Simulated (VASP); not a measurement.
# LiNO3 (R-3m) in VASP: single point with LDA

Aim: the single point of LiNO3 with LDA.

All numbers are computed with VASP 6.6.1; they aren't measurements. Logs are shortened: lines on timing, memory, paths and dates and some standing lists are left out, and cuts for length are marked.

### 1 The cell of the first run

The structure is trigonal, space group R-3m (No. 166). The conventional cell has a = 4.123 Å, b = 4.123 Å, c = 10.068 Å, α = 90.00°, β = 90.00°, γ = 120.00°. Within 2.7 Å of Li (site symmetry -3m) lie 6 O at 2.06 Å. N (site symmetry -3m) has 6 O at 2.06 Å within 2.7 Å. O (site symmetry 2/m) has 2 Li at 2.06 Å and 2 N at 2.06 Å and 4 O at 2.06 Å within 2.7 Å.

### 2 Single point, LDA

Contents of INCAR:

```
SYSTEM = LiNO3
  PREC = Accurate
  ENCUT = 750
  EDIFF = 1E-6
  ISMEAR = 1
  SIGMA = 0.01
  LREAL = .False.
  LASPH = .True.
  NELM = 120
  ALGO = Normal
  ISIF = 2
  LWAVE = .False.
  LCHARG = .False.
  NBANDS = 21
  GGA_COMPAT = .False.
```

Contents of KPOINTS:

```
regular mesh
0
Gamma
  5 5 5
  0 0 0
```

Contents of POSCAR:

```
LiNO3
1.0
    2.0613218600      1.1901047300      3.3561270900
   -2.0613218600      1.1901047300      3.3561270900
    0.0000000000     -2.3802094700      3.3561270900
Li N O
1 1 3
Direct
    0.0000000000      0.0000000000      0.0000000000
    0.5000000000      0.5000000000      0.5000000000
    0.0000000000      0.0000000000      0.5000000000
    0.5000000000      0.0000000000      0.0000000000
    0.0000000000      0.5000000000      0.0000000000
```

Potentials or basis: VASP PAW LDA potentials, release 64 (Li_sv, N, O).

Started as:

```console
$ cat potpaw_LDA.64/Li_sv/POTCAR potpaw_LDA.64/N/POTCAR potpaw_LDA.64/O/POTCAR > POTCAR
$ mpirun -np 1 vasp_std > vasp.out
```

OUTCAR:

```text
SYSTEM = LiNO3
   PREC = Accurate
   ENCUT = 750
   EDIFF = 1E-6
   ISMEAR = 1
   LREAL = .False.
   LASPH = .True.
   NELM = 120
   ISIF = 2

 ion  position               nearest neighbor table
   1  0.000  0.000  0.000-   4 2.06   5 2.06   5 2.06   4 2.06   3 2.06   3 2.06
   2  0.500  0.500  0.500-
   3  0.000  0.000  0.500-   1 2.06   1 2.06
   4  0.500  0.000  0.000-   1 2.06   1 2.06
   5  0.000  0.500  0.000-   1 2.06   1 2.06

  LATTYP: Found a trigonal (rhomboedric) cell.
 ALAT       =     4.1144849210
 COS(alpha) =     0.4980150863

  Lattice vectors:

 A1 = (   2.0613218600,   1.1901047300,   3.3561270900)
 A2 = (  -2.0613218600,   1.1901047300,   3.3561270900)
 A3 = (   0.0000000000,  -2.3802094700,   3.3561270900)

Analysis of symmetry for initial positions (statically):
=====================================================================
 Subroutine PRICEL returns:
 Original cell was already a primitive cell.

 Routine SETGRP: Setting up the symmetry group for a
 trigonal (rhombohedral) supercell.

 Subroutine GETGRP returns: Found 12 space group operations
 (whereof 12 operations were pure point group operations)
 out of a pool of 12 trial point group operations.

The static configuration has the point symmetry D_3d.

Analysis of symmetry for dynamics (positions and initial velocities):
=====================================================================
 Subroutine PRICEL returns:
 Original cell was already a primitive cell.

 Routine SETGRP: Setting up the symmetry group for a
 trigonal (rhombohedral) supercell.

 Subroutine GETGRP returns: Found 12 space group operations
 (whereof 12 operations were pure point group operations)
 out of a pool of 12 trial point group operations.

The dynamic configuration has the point symmetry D_3d.

 Subroutine INISYM returns: Found 12 space group operations
 (whereof 12 operations are pure point group operations),
 and found     1 'primitive' translations

----------------------------------------------------------------------------------------

                                     Primitive cell

  volume of cell :      49.3993

  direct lattice vectors                    reciprocal lattice vectors
     2.061321860  1.190104730  3.356127090     0.242562799  0.140043697  0.099320832
    -2.061321860  1.190104730  3.356127090    -0.242562799  0.140043697  0.099320832
     0.000000000 -2.380209470  3.356127090     0.000000000 -0.280087394  0.099320831

  length of vectors
     4.114484916  4.114484916  4.114484921     0.297176002  0.297176002  0.297176001

  position of ions in fractional coordinates (direct lattice)
     0.000000000  0.000000000  0.000000000
     0.500000000  0.500000000  0.500000000
     0.000000000  0.000000000  0.500000000
     0.500000000  1.000000000  0.000000000
     1.000000000  0.500000000  0.000000000

  ion indices of the primitive-cell ions
   primitive index   ion index
                 1           1
                 2           2
                 3           3
                 4           4
                 5           5

----------------------------------------------------------------------------------------

 KPOINTS: regular mesh

Automatic generation of k-mesh.
 Grid dimensions read from file:
 generate k-points for:    5    5    5

 Generating k-lattice:

  Cartesian coordinates                     Fractional coordinates (reciprocal lattice)
     0.048512560  0.028008739  0.019864166     0.200000000  0.000000000  0.000000000
    -0.048512560  0.028008739  0.019864166     0.000000000  0.200000000  0.000000000
     0.000000000 -0.056017479  0.019864166     0.000000000  0.000000000  0.200000000

  Length of vectors
     0.059435200  0.059435200  0.059435200

  Shift w.r.t. Gamma in fractional coordinates (k-lattice)
     0.000000000  0.000000000  0.000000000

 Subroutine IBZKPT returns following result:
 ===========================================

 Found     19 irreducible k-points:

 Following reciprocal coordinates:
            Coordinates               Weight
  0.000000  0.000000  0.000000      1.000000
  0.200000  0.000000  0.000000      6.000000
  0.400000  0.000000  0.000000      6.000000
  0.200000  0.200000  0.000000      6.000000
  0.400000  0.200000  0.000000     12.000000
 -0.400000  0.200000 -0.000000     12.000000
[... 11 lines left out ...]
  0.400000  0.400000  0.400000      2.000000
 -0.400000  0.400000  0.400000      6.000000
   k-points           NKPTS =     19   k-points in BZ     NKDIM =     19   number of bands    NBANDS=     21
   number of dos      NEDOS =    301   number of ions     NIONS =      5
   total plane-waves  NPLWV =  64000
   dimension x,y,z NGX =    40 NGY =   40 NGZ =   40
   dimension x,y,z NGXF=    80 NGYF=   80 NGZF=   80
   ions per type =               1   1   3
   NGX,Y,Z   is equivalent  to a cutoff of  16.16, 16.16, 16.16 a.u.
   NGXF,Y,Z  is equivalent  to a cutoff of  32.32, 32.32, 32.32 a.u.
 SYSTEM =  LiNO3
   PREC   = accura    normal or accurate (medium, high low for compatibility)
   ISTART =      0    job   : 0-new  1-cont  2-samecut
   ICHARG =      2    charge: 1-file 2-atom 10-const
   ISPIN  =      1    spin polarized calculation?
   LNONCOLLINEAR =      F non collinear calculations
   LSORBIT =      F    spin-orbit coupling
   LASPH  =      T    aspherical Exc in radial PAW
   ENCUT  =  750.0 eV  55.12 Ry    7.42 a.u.   9.19  9.19  9.19*2*pi/ulx,y,z
   NELM   =    120;   NELMIN=  2; NELMDL= -5     # of ELM steps
   EDIFF  = 0.1E-05   stopping-criterion for ELM
   LREAL  =      F    real-space projection
   EDIFFG = 0.1E-04   stopping-criterion for IOM
   NSW    =      0    number of steps for IOM
   IBRION =     -1    ionic relax: 0-MD 1-quasi-New 2-CG
   NFREE  =      0    steps in history (QN), initial steepest desc. (CG)
   ISIF   =      2    stress and relaxation
   ISYM   =      2    0-nonsym 1-usesym 2-fastsym
   POTIM  = 0.5000    time-step for ionic-motion
   TEBEG  =    0.0;   TEEND  =   0.0 temperature during run
   PSTRESS=    0.0 pullay stress
   NELECT =      26.0000    total number of electrons
   NUPDOWN=      -1.0000    fix difference up-down
   EMIN   =  10.00;   EMAX   =-10.00  energy-range for DOS
   EFERMI =   0.00;   METHOD = LEGACY
   ISMEAR =     1;   SIGMA  =   0.01  broadening in eV -4-tet -1-fermi 0-gaus
   EFERMI_NEDOS =   21; number of points for ismear=-14 and -15
   IALGO  =     38    algorithm
   IMIX   =      4    mixing-type and parameters
     AMIX     =   0.40;   BMIX     =  1.00
     AMIX_MAG =   1.60;   BMIX_MAG =  1.00
  volume/ion in A,a.u.               =       9.88        66.67
  Fermi-wavevector in a.u.,A,eV,Ry     =   1.321780  2.497801 23.770759  1.747101
  Thomas-Fermi vector in A             =   2.451509
   LORBIT       =      0    0 simple, 1 ext, 2 COOP (PROOUT), +10 PAW based schemes
   GGA     = CA    functional components
   LHFCALC =     F    Hartree Fock is set to
   AEXX    =    0.0000 exact exchange contribution
   IVDW    =     0    specifies the selected vdW correction
   LEPSILON=     F    determine dielectric tensor
   LRPA    =     F    only Hartree local field effects (RPA)
 non-spin polarized calculation
 Methfessel and Paxton  Order N= 1 SIGMA  =   0.01
  energy-cutoff  :      750.00
  volume of cell :       49.40
 maximum number of plane-waves:      2325
 NGX is ok and might be reduce to    40

 number of electron      26.0000001 magnetization

 Free energy of the ion-electron system (eV)
  ---------------------------------------------------
  ext. energy  EPLUGINS =         0.00000000
  ---------------------------------------------------
  free energy    TOTEN  =       -21.87607320 eV

  energy without entropy =      -21.87556243  energy(sigma->0) =      -21.87590295

 E-fermi :   0.7119     XC(G=0): -10.5421

 val. band max:        0.7109895072   @ k =  -0.2000   0.4000   0.2000
 cond. band min:       0.7122699772   @ k =   0.4000   0.2000   0.2000
 fundamental gap:      0.0012804700
 Fermi energy:         0.7118965358

 k-point     1 :       0.0000    0.0000    0.0000
  band No.  band energies     occupation
      1     -41.4995      2.00000
      2     -19.5110      2.00000
      3     -14.8887      2.00000
      4     -14.8887      2.00000
      5     -10.6040      2.00000
      6      -6.6504      2.00000
[... 13 lines left out ...]
     20      13.7497      0.00000
     21      15.1333      0.00000

 k-point     2 :       0.2000    0.0000    0.0000
  band No.  band energies     occupation
      1     -41.4991      2.00000
      2     -19.2139      2.00000
      3     -15.5272      2.00000
      4     -14.9728      2.00000
      5     -11.1709      2.00000
      6      -5.9580      2.00000
[... 13 lines left out ...]
     20      13.1028      0.00000
     21      15.5480      0.00000

 k-point     3 :       0.4000    0.0000    0.0000
  band No.  band energies     occupation
      1     -41.4984      2.00000
      2     -18.3979      2.00000
      3     -16.8416      2.00000
      4     -15.1010      2.00000
      5     -11.7429      2.00000
      6      -4.5861      2.00000
[... 13 lines left out ...]
     20      12.6886      0.00000
     21      15.8696      0.00000

 k-point     4 :       0.2000    0.2000    0.0000
  band No.  band energies     occupation
      1     -41.4988      2.00000
      2     -19.2088      2.00000
      3     -15.5066      2.00000
      4     -15.0027      2.00000
      5     -11.1831      2.00000
      6      -5.9284      2.00000
[... 13 lines left out ...]
     20      13.4200      0.00000
     21      15.5611      0.00000

 k-point     5 :       0.4000    0.2000    0.0000
  band No.  band energies     occupation
      1     -41.4982      2.00000
      2     -18.6397      2.00000
      3     -16.3321      2.00000
      4     -15.3412      2.00000
      5     -11.5251      2.00000
      6      -5.4052      2.00000
[... 13 lines left out ...]
     20      12.8688      0.00000
     21      16.1103      0.00000

 k-point     6 :      -0.4000    0.2000   -0.0000
  band No.  band energies     occupation
      1     -41.4981      2.00000
      2     -17.8572      2.00000
      3     -17.2558      2.00000
      4     -15.5861      2.00000
      5     -11.5954      2.00000
      6      -4.4480      2.00000
[... 13 lines left out ...]
     20      12.7908      0.00000
     21      16.4863      0.00000

 k-point     7 :      -0.2000    0.2000    0.0000
  band No.  band energies     occupation
      1     -41.4986      2.00000
      2     -18.6547      2.00000
      3     -16.3275      2.00000
      4     -15.3250      2.00000
      5     -11.5117      2.00000
      6      -5.4194      2.00000
[... 13 lines left out ...]
     20      12.9394      0.00000
     21      16.6451      0.00000
[... 171 lines left out ...]
      1     -41.4974      2.00000
      2     -18.6152      2.00000
      3     -16.3384      2.00000
      4     -15.3691      2.00000
      5     -11.5448      2.00000
      6      -5.3863      2.00000
[... 13 lines left out ...]
     20      12.6548      0.00000
     21      15.2774      0.00000

 k-point    16 :      -0.2000    0.4000    0.2000
  band No.  band energies     occupation
      1     -41.4978      2.00000
      2     -17.8696      2.00000
      3     -17.2132      2.00000
      4     -15.6189      2.00000
      5     -11.6098      2.00000
      6      -4.4238      2.00000
[... 13 lines left out ...]
     20      12.8671      0.00000
     21      16.2737      0.00000

 k-point    17 :      -0.4000   -0.4000    0.2000
  band No.  band energies     occupation
      1     -41.4974      2.00000
      2     -18.3767      2.00000
      3     -16.8048      2.00000
      4     -15.1699      2.00000
      5     -11.7852      2.00000
      6      -4.4765      2.00000
[... 13 lines left out ...]
     20      12.2139      0.00000
     21      15.3577      0.00000

 k-point    18 :       0.4000    0.4000    0.4000
  band No.  band energies     occupation
      1     -41.4973      2.00000
      2     -19.4664      2.00000
      3     -14.9350      2.00000
      4     -14.9350      2.00000
      5     -10.6366      2.00000
      6      -6.5112      2.00000
[... 13 lines left out ...]
     20      12.4120      0.00000
     21      14.6851      0.00000

 k-point    19 :      -0.4000    0.4000    0.4000
  band No.  band energies     occupation
      1     -41.4972      2.00000
      2     -19.1680      2.00000
      3     -15.5547      2.00000
      4     -15.0245      2.00000
      5     -11.2104      2.00000
      6      -5.8410      2.00000
[... 13 lines left out ...]
     20      12.3245      0.00000
     21      14.6288      0.00000

------------------------ aborting loop because EDIFF is reached ----------------------------------------

  FORCE on cell =-STRESS in cart. coord.  units (eV):
  Direction    XX          YY          ZZ          XY          YZ          ZX
  --------------------------------------------------------------------------------------
  -------------------------------------------------------------------------------------
  Total       -5.1273285     -5.1273285     -1.4618870     -0.0000000      0.0000000      0.0000000
  in kB     -166.2957242   -166.2957249    -47.4136904     -0.0000000      0.0000000      0.0000000
  external PRESSURE =    -126.6683798 kB  Pullay stress =       0.0000000 kB

 VOLUME and BASIS-vectors are now :
 -----------------------------------------------------------------------------
  energy-cutoff  :      750.00
  volume of cell :       49.40
      direct lattice vectors                 reciprocal lattice vectors
     2.061321860  1.190104730  3.356127090     0.242562799  0.140043697  0.099320832
    -2.061321860  1.190104730  3.356127090    -0.242562799  0.140043697  0.099320832
     0.000000000 -2.380209470  3.356127090     0.000000000 -0.280087394  0.099320831

 POSITION                                       TOTAL-FORCE (eV/Angst)
 -----------------------------------------------------------------------------------
      0.00000      0.00000      0.00000         0.000000      0.000000     -0.000000
      0.00000     -0.00000      5.03419        -0.000000     -0.000000      0.000000
      0.00000     -1.19010      1.67806         0.000000      0.000000     -0.000000
      1.03066      0.59505      1.67806         0.000000      0.000000     -0.000000
     -1.03066      0.59505      1.67806        -0.000000     -0.000000      0.000000
 -----------------------------------------------------------------------------------
    total drift:                               -0.000000      0.000000     -0.000000

  FREE ENERGIE OF THE ION-ELECTRON SYSTEM (eV)
  ---------------------------------------------------
  free  energy   TOTEN  =       -21.8760732045 eV

  energy  without entropy=      -21.8755624283  energy(sigma->0) =      -21.87590295
```

Wall time 70 s (1 thread of Intel Xeon (Emerald Rapids), shared host); peak memory 0.2 GiB.

What came out:

| Quantity | Value |
| --- | --- |
| Free energy | -21.8761 eV |
| Pressure | -12.7 GPa |
| Band gap on the k mesh | zero (bands 13 and 14 overlap by 1.03 eV) |

Caveat: the k points lie up to 0.37 Å⁻¹ apart, too coarse for converged energies and pressures of a metal.
